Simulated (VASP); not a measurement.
# CsCaH3 (P4/mmm) in VASP: further runs

Runs on CsCaH3. Level: LDA. Tasks: single point.

Everything below comes from runs of VASP 6.6.1. Logs are shortened: lines on timing, memory, paths and dates and some standing lists are left out, and cuts for length are marked.

## Step 1: The cell of the first run

Symmetry: P4/mmm, No. 123, tetragonal system. Conventional cell: a = 4.751 Å, b = 4.751 Å, c = 4.371 Å, α = 90.00°, β = 90.00°, γ = 90.00°. Within 4.2 Å of Cs (site symmetry 4/mmm) lie 12 H at 3.23 to 3.36 Å and 8 Ca at 4.01 Å. Ca (site symmetry 4/mmm) has 6 H at 2.19 to 2.38 Å within 2.9 Å. H (site symmetry mmm) has 2 Ca at 2.38 Å within 3.1 Å. Within 2.9 Å of H (site symmetry 4/mmm) lie 2 Ca at 2.19 Å.

## Step 2: Single point, LDA

The input, INCAR:

```
SYSTEM = CsCaH3
PREC = Accurate
ENCUT = 520
EDIFF = 1E-6
ISMEAR = 0
SIGMA = 0.05
LREAL = .False.
LASPH = .True.
NELM = 100
ALGO = Normal
ISIF = 2
LWAVE = .False.
LCHARG = .True.
LELF = .True.
LVHAR = .True.
NBANDS = 19
```

The input, KPOINTS:

```
regular mesh
0
Gamma
  6 6 6
  0 0 0
```

The input, POSCAR:

```
CsCaH3
1.0
    4.7514282248      0.0000000000      0.0000000000
    0.0000000000      4.7514282248      0.0000000000
    0.0000000000      0.0000000000      4.3713139668
Cs Ca H
1 1 3
Direct
    0.0000000000      0.0000000000      0.0000000000
    0.5000000000      0.5000000000      0.5000000000
    0.5000000000      0.0000000000      0.5000000000
    0.0000000000      0.5000000000      0.5000000000
    0.5000000000      0.5000000000      0.0000000000
```

Potentials or basis: VASP PAW LDA potentials, release 64 (Cs_sv, Ca_sv, H).

Run with:

```sh
> cat potpaw_LDA.64/Cs_sv/POTCAR potpaw_LDA.64/Ca_sv/POTCAR potpaw_LDA.64/H/POTCAR > POTCAR
> mpirun -np 1 vasp_std > vasp.out
```

OUTCAR:

```text
SYSTEM = CsCaH3
   PREC = Accurate
   ENCUT = 520
   EDIFF = 1E-6
   ISMEAR = 0
   LREAL = .False.
   LASPH = .True.
   NELM = 100
   ISIF = 2

 ion  position               nearest neighbor table
   1  0.000  0.000  0.000-
   2  0.500  0.500  0.500-
   3  0.500  0.000  0.500-
   4  0.000  0.500  0.500-
   5  0.500  0.500  0.000-

  LATTYP: Found a simple tetragonal cell.
 ALAT       =     4.7514282248
 C/A-ratio  =     0.9200000000

  Lattice vectors:

 A1 = (   4.7514282248,   0.0000000000,   0.0000000000)
 A2 = (   0.0000000000,   4.7514282248,   0.0000000000)
 A3 = (   0.0000000000,   0.0000000000,   4.3713139668)

Analysis of symmetry for initial positions (statically):
=====================================================================
 Subroutine PRICEL returns:
 Original cell was already a primitive cell.

 Routine SETGRP: Setting up the symmetry group for a
 simple tetragonal supercell.

 Subroutine GETGRP returns: Found 16 space group operations
 (whereof 16 operations were pure point group operations)
 out of a pool of 16 trial point group operations.

The static configuration has the point symmetry D_4h.

Analysis of symmetry for dynamics (positions and initial velocities):
=====================================================================
 Subroutine PRICEL returns:
 Original cell was already a primitive cell.

 Routine SETGRP: Setting up the symmetry group for a
 simple tetragonal supercell.

 Subroutine GETGRP returns: Found 16 space group operations
 (whereof 16 operations were pure point group operations)
 out of a pool of 16 trial point group operations.

The dynamic configuration has the point symmetry D_4h.

 Subroutine INISYM returns: Found 16 space group operations
 (whereof 16 operations are pure point group operations),
 and found     1 'primitive' translations

----------------------------------------------------------------------------------------

                                     Primitive cell

  volume of cell :      98.6871

  direct lattice vectors                    reciprocal lattice vectors
     4.751428225  0.000000000  0.000000000     0.210463034  0.000000000  0.000000000
     0.000000000  4.751428225  0.000000000     0.000000000  0.210463034  0.000000000
     0.000000000  0.000000000  4.371313967     0.000000000  0.000000000  0.228764167

  length of vectors
     4.751428225  4.751428225  4.371313967     0.210463034  0.210463034  0.228764167

  position of ions in fractional coordinates (direct lattice)
     0.000000000  0.000000000  0.000000000
     0.500000000  0.500000000  0.500000000
     0.500000000  0.000000000  0.500000000
     0.000000000  0.500000000  0.500000000
     0.500000000  0.500000000  0.000000000

  ion indices of the primitive-cell ions
   primitive index   ion index
                 1           1
                 2           2
                 3           3
                 4           4
                 5           5

----------------------------------------------------------------------------------------

 KPOINTS: regular mesh

Automatic generation of k-mesh.
 Grid dimensions read from file:
 generate k-points for:    6    6    6

 Generating k-lattice:

  Cartesian coordinates                     Fractional coordinates (reciprocal lattice)
     0.035077172  0.000000000  0.000000000     0.166666667  0.000000000  0.000000000
     0.000000000  0.035077172  0.000000000     0.000000000  0.166666667  0.000000000
     0.000000000  0.000000000  0.038127361     0.000000000  0.000000000  0.166666667

  Length of vectors
     0.035077172  0.035077172  0.038127361

  Shift w.r.t. Gamma in fractional coordinates (k-lattice)
     0.000000000  0.000000000  0.000000000

 Subroutine IBZKPT returns following result:
 ===========================================

 Found     40 irreducible k-points:

 Following reciprocal coordinates:
            Coordinates               Weight
  0.000000  0.000000  0.000000      1.000000
  0.166667  0.000000  0.000000      4.000000
  0.333333  0.000000  0.000000      4.000000
  0.500000  0.000000  0.000000      2.000000
  0.166667  0.166667  0.000000      4.000000
  0.333333  0.166667  0.000000      8.000000
[... 16 lines left out ...]
  0.333333  0.000000  0.333333      8.000000
  0.500000  0.000000  0.333333      4.000000
 [... further k-points ...]
   k-points           NKPTS =     40   k-points in BZ     NKDIM =     40   number of bands    NBANDS=     19
   number of dos      NEDOS =    301   number of ions     NIONS =      5
   total plane-waves  NPLWV =  46656
   dimension x,y,z NGX =    36 NGY =   36 NGZ =   36
   dimension x,y,z NGXF=    72 NGYF=   72 NGZF=   72
   ions per type =               1   1   3
   NGX,Y,Z   is equivalent  to a cutoff of  12.60, 12.60, 13.69 a.u.
   NGXF,Y,Z  is equivalent  to a cutoff of  25.19, 25.19, 27.38 a.u.
 SYSTEM =  CsCaH3
   PREC   = accura    normal or accurate (medium, high low for compatibility)
   ISTART =      0    job   : 0-new  1-cont  2-samecut
   ICHARG =      2    charge: 1-file 2-atom 10-const
   ISPIN  =      1    spin polarized calculation?
   LNONCOLLINEAR =      F non collinear calculations
   LSORBIT =      F    spin-orbit coupling
   LASPH  =      T    aspherical Exc in radial PAW
   ENCUT  =  520.0 eV  38.22 Ry    6.18 a.u.   8.83  8.83  8.13*2*pi/ulx,y,z
   NELM   =    100;   NELMIN=  2; NELMDL= -5     # of ELM steps
   EDIFF  = 0.1E-05   stopping-criterion for ELM
   LREAL  =      F    real-space projection
   EDIFFG = 0.1E-04   stopping-criterion for IOM
   NSW    =      0    number of steps for IOM
   IBRION =     -1    ionic relax: 0-MD 1-quasi-New 2-CG
   NFREE  =      0    steps in history (QN), initial steepest desc. (CG)
   ISIF   =      2    stress and relaxation
   ISYM   =      2    0-nonsym 1-usesym 2-fastsym
   POTIM  = 0.5000    time-step for ionic-motion
   TEBEG  =    0.0;   TEEND  =   0.0 temperature during run
   PSTRESS=    0.0 pullay stress
   NELECT =      22.0000    total number of electrons
   NUPDOWN=      -1.0000    fix difference up-down
   EMIN   =  10.00;   EMAX   =-10.00  energy-range for DOS
   EFERMI =   0.00;   METHOD = LEGACY
   ISMEAR =     0;   SIGMA  =   0.05  broadening in eV -4-tet -1-fermi 0-gaus
   EFERMI_NEDOS =   21; number of points for ismear=-14 and -15
   IALGO  =     38    algorithm
   IMIX   =      4    mixing-type and parameters
     AMIX     =   0.40;   BMIX     =  1.00
     AMIX_MAG =   1.60;   BMIX_MAG =  1.00
  volume/ion in A,a.u.               =      19.74       133.19
  Fermi-wavevector in a.u.,A,eV,Ry     =   0.992649  1.875834 13.406522  0.985352
  Thomas-Fermi vector in A             =   2.124475
   LORBIT       =      0    0 simple, 1 ext, 2 COOP (PROOUT), +10 PAW based schemes
   GGA     = CA    functional components
   LHFCALC =     F    Hartree Fock is set to
   AEXX    =    0.0000 exact exchange contribution
   IVDW    =     0    specifies the selected vdW correction
   LEPSILON=     F    determine dielectric tensor
   LRPA    =     F    only Hartree local field effects (RPA)
 non-spin polarized calculation
 Gauss-broadening in eV      SIGMA  =   0.05
  energy-cutoff  :      520.00
  volume of cell :       98.69
 maximum number of plane-waves:      2676
 NGX is ok and might be reduce to    36

 number of electron      21.9999993 magnetization

 Free energy of the ion-electron system (eV)
  ---------------------------------------------------
  ext. energy  EPLUGINS =         0.00000000
  ---------------------------------------------------
  free energy    TOTEN  =       -15.83328438 eV

  energy without entropy =      -15.83328438  energy(sigma->0) =      -15.83328438

 E-fermi :  -0.1741     XC(G=0):  -8.3873

 val. band max:       -0.4515777649   @ k =   0.5000   0.0000   0.5000
 cond. band min:       2.2520773649   @ k =   0.5000   0.0000   0.5000
 fundamental gap:      2.7036551299
 Fermi energy:        -0.1741337884

 k-point     1 :       0.0000    0.0000    0.0000
  band No.  band energies     occupation
      1     -39.0600      2.00000
      2     -20.6768      2.00000
      3     -20.3823      2.00000
      4     -20.3823      2.00000
      5     -20.3398      2.00000
      6      -7.4412      2.00000
[... 11 lines left out ...]
     18       6.3062      0.00000
     19       7.3179      0.00000

 k-point     2 :       0.1667    0.0000    0.0000
  band No.  band energies     occupation
      1     -39.0599      2.00000
      2     -20.6798      2.00000
      3     -20.3821      2.00000
      4     -20.3793      2.00000
      5     -20.3395      2.00000
      6      -7.5736      2.00000
[... 11 lines left out ...]
     18       6.4375      0.00000
     19       6.5840      0.00000

 k-point     3 :       0.3333    0.0000    0.0000
  band No.  band energies     occupation
      1     -39.0596      2.00000
      2     -20.6860      2.00000
      3     -20.3815      2.00000
      4     -20.3730      2.00000
      5     -20.3390      2.00000
      6      -7.8099      2.00000
[... 11 lines left out ...]
     18       5.7753      0.00000
     19       6.8150      0.00000

 k-point     4 :       0.5000    0.0000    0.0000
  band No.  band energies     occupation
      1     -39.0595      2.00000
      2     -20.6892      2.00000
      3     -20.3813      2.00000
      4     -20.3698      2.00000
      5     -20.3388      2.00000
      6      -7.9171      2.00000
[... 11 lines left out ...]
     18       5.4422      0.00000
     19       6.1690      0.00000

 k-point     5 :       0.1667    0.1667    0.0000
  band No.  band energies     occupation
      1     -39.0597      2.00000
      2     -20.6793      2.00000
      3     -20.3868      2.00000
      4     -20.3751      2.00000
      5     -20.3393      2.00000
      6      -7.5845      2.00000
[... 11 lines left out ...]
     18       6.3289      0.00000
     19       6.5308      0.00000

 k-point     6 :       0.3333    0.1667    0.0000
  band No.  band energies     occupation
      1     -39.0595      2.00000
      2     -20.6789      2.00000
      3     -20.3879      2.00000
      4     -20.3746      2.00000
      5     -20.3388      2.00000
      6      -7.7836      2.00000
[... 11 lines left out ...]
     18       6.2230      0.00000
     19       7.0072      0.00000

 k-point     7 :       0.5000    0.1667    0.0000
  band No.  band energies     occupation
      1     -39.0594      2.00000
      2     -20.6789      2.00000
      3     -20.3860      2.00000
      4     -20.3765      2.00000
      5     -20.3386      2.00000
      6      -7.8834      2.00000
[... 11 lines left out ...]
     18       6.2942      0.00000
     19       6.6720      0.00000

 k-point     8 :       0.3333    0.3333    0.0000
  band No.  band energies     occupation
      1     -39.0593      2.00000
      2     -20.6643      2.00000
      3     -20.3958      2.00000
      4     -20.3831      2.00000
      5     -20.3384      2.00000
      6      -7.7464      2.00000
[... 256 lines left out ...]
 k-point    20 :       0.5000    0.5000    0.1667
  band No.  band energies     occupation
      1     -39.0586      2.00000
      2     -20.6350      2.00000
      3     -20.3995      2.00000
      4     -20.3995      2.00000
      5     -20.3502      2.00000
      6      -7.7467      2.00000
[... 11 lines left out ...]
     18       7.6266      0.00000
     19       8.0879      0.00000

 k-point    21 :       0.0000    0.0000    0.3333
  band No.  band energies     occupation
      1     -39.0587      2.00000
      2     -20.6648      2.00000
      3     -20.3804      2.00000
      4     -20.3804      2.00000
      5     -20.3564      2.00000
      6      -7.8744      2.00000
[... 11 lines left out ...]
     18       5.2118      0.00000
     19       6.8434      0.00000

 k-point    22 :       0.1667    0.0000    0.3333
  band No.  band energies     occupation
      1     -39.0586      2.00000
      2     -20.6585      2.00000
      3     -20.3843      2.00000
      4     -20.3801      2.00000
      5     -20.3595      2.00000
      6      -7.8471      2.00000
[... 11 lines left out ...]
     18       5.7484      0.00000
     19       6.9289      0.00000

 k-point    23 :       0.3333    0.0000    0.3333
  band No.  band energies     occupation
      1     -39.0583      2.00000
      2     -20.6459      2.00000
      3     -20.3895      2.00000
      4     -20.3796      2.00000
      5     -20.3686      2.00000
      6      -7.7912      2.00000
[... 11 lines left out ...]
     18       6.4738      0.00000
     19       7.0260      0.00000

 k-point    24 :       0.5000    0.0000    0.3333
  band No.  band energies     occupation
      1     -39.0582      2.00000
      2     -20.6395      2.00000
      3     -20.3896      2.00000
      4     -20.3794      2.00000
      5     -20.3757      2.00000
      6      -7.7610      2.00000
[... 11 lines left out ...]
     18       7.0156      0.00000
     19       7.3868      0.00000

 [... further k-points ...]

------------------------ aborting loop because EDIFF is reached ----------------------------------------

  FORCE on cell =-STRESS in cart. coord.  units (eV):
  Direction    XX          YY          ZZ          XY          YZ          ZX
  --------------------------------------------------------------------------------------
  -------------------------------------------------------------------------------------
  Total       -1.9745579     -1.9745579      0.0391879      0.0000000      0.0000000      0.0000000
  in kB      -32.0567953    -32.0567953      0.6362123      0.0000000      0.0000000      0.0000000
  external PRESSURE =     -21.1591261 kB  Pullay stress =       0.0000000 kB

 VOLUME and BASIS-vectors are now :
 -----------------------------------------------------------------------------
  energy-cutoff  :      520.00
  volume of cell :       98.69
      direct lattice vectors                 reciprocal lattice vectors
     4.751428225  0.000000000  0.000000000     0.210463034  0.000000000  0.000000000
     0.000000000  4.751428225  0.000000000     0.000000000  0.210463034  0.000000000
     0.000000000  0.000000000  4.371313967     0.000000000  0.000000000  0.228764167

 POSITION                                       TOTAL-FORCE (eV/Angst)
 -----------------------------------------------------------------------------------
      0.00000      0.00000      0.00000         0.000000      0.000000      0.000000
      2.37571      2.37571      2.18566         0.000000      0.000000      0.000000
      2.37571      0.00000      2.18566         0.000000      0.000000      0.000000
      0.00000      2.37571      2.18566         0.000000      0.000000      0.000000
      2.37571      2.37571      0.00000         0.000000      0.000000      0.000000
 -----------------------------------------------------------------------------------
    total drift:                                0.000000      0.000000      0.000000

  FREE ENERGIE OF THE ION-ELECTRON SYSTEM (eV)
  ---------------------------------------------------
  free  energy   TOTEN  =       -15.8332843777 eV

  energy  without entropy=      -15.8332843777  energy(sigma->0) =      -15.83328438
```

It took 46 s on 1 thread of Intel Xeon 8481C, shared host; peak memory 0.22 GiB.

Results:

* Free energy: -15.8333 eV
* Pressure: -2.1 GPa
* Band gap on the k mesh: 2.70 eV

Levels at points of the mesh, in eV from the valence-band top:
```
           k point  band 9  band 10  band 11  band 12  band 13  band 14
(0.00, 0.00, 0.00)   -2.89    -0.77    -0.75     5.05     5.44     5.44
(0.50, 0.00, 0.00)   -1.48    -0.99    -0.46     4.56     5.04     5.07
(0.50, 0.50, 0.00)   -1.76    -0.04    -0.04     2.78     4.51     4.51
(0.00, 0.00, 0.50)   -1.10    -0.87    -0.38     4.67     4.90     4.90
(0.50, 0.00, 0.50)   -1.48    -0.13     0.00     2.70     3.99     3.99
(0.50, 0.50, 0.50)   -0.70    -0.70    -0.61     4.26     4.26     4.59
```

Caveat: spin-orbit coupling is left out, which moves the levels of the heavy elements.

## Step 3: Single point, LDA

The input, INCAR:

```
PREC = Accurate ; ENCUT = 520
EDIFF = 1E-6 ; ISMEAR = 0
SIGMA = 0.05 ; LREAL = False
LASPH = True ; NELM = 60
ALGO = Normal ; ISIF = 2
LWAVE = False ; LCHARG = False
NBANDS = 19
```

The input, KPOINTS:

```
Automatic mesh
0
Gamma
  6 6 6
```

POSCAR, as its differences from that of step 2:

```diff
@@ -2,5 +2,5 @@
 1.0
-    4.7514282248      0.0000000000      0.0000000000
-    0.0000000000      4.7514282248      0.0000000000
-    0.0000000000      0.0000000000      4.3713139668
+    4.2342093958      0.0000000000      0.0000000000
+    0.0000000000      4.2342093958      0.0000000000
+    0.0000000000      0.0000000000      5.5044722146
 Cs Ca H
```

Potentials or basis: VASP PAW LDA potentials, release 64 (Cs_sv, Ca_sv, H).

Run with:

```sh
> cat potpaw_LDA.64/Cs_sv/POTCAR potpaw_LDA.64/Ca_sv/POTCAR potpaw_LDA.64/H/POTCAR > POTCAR
> mpirun -np 1 vasp_std > vasp.out
```

Run time: 84 s. Hardware: 1 thread of Intel Xeon Platinum 8488C (Sapphire Rapids), shared host; peak memory 0.22 GiB.

It converged, with:

```
Free energy            : -15.4230 eV
Pressure               : -0.3 GPa
Band gap on the k mesh : 2.20 eV (least direct gap 2.40 eV)
```

Stress tensor (GPa, compression positive):
```
 2.44  0.00  0.00
 0.00  2.44  0.00
 0.00  0.00 -5.84
```

Levels at points of the mesh, in eV from the valence-band top:
```tsv
k point	band 7	band 8	band 9	band 10	band 11	band 12	band 13	band 14	band 15	band 16
(0.00, 0.00, 0.00)	-7.22	-7.22	-3.39	-1.27	-1.20	4.76	4.80	4.80	4.97	5.65
(0.50, 0.00, 0.00)	-7.53	-7.14	-1.86	-1.23	-0.27	3.47	4.11	4.16	4.84	5.31
(0.50, 0.50, 0.00)	-7.86	-7.43	-1.59	-0.47	-0.47	2.20	2.99	2.99	5.77	5.78
(0.00, 0.00, 0.50)	-7.22	-7.22	-2.49	-1.49	-1.12	4.11	4.21	5.10	5.15	5.15
(0.50, 0.00, 0.50)	-7.64	-7.13	-2.18	-0.66	0.00	2.40	3.56	4.36	4.43	5.63
(0.50, 0.50, 0.50)	-7.85	-7.52	-1.24	-0.84	-0.84	3.27	4.10	4.10	4.11	5.78
```

Caveat: the stress differs along the axes, from -6 to 2 GPa; spin-orbit coupling is left out, which moves the levels of the heavy elements. A k mesh can miss the band edges.
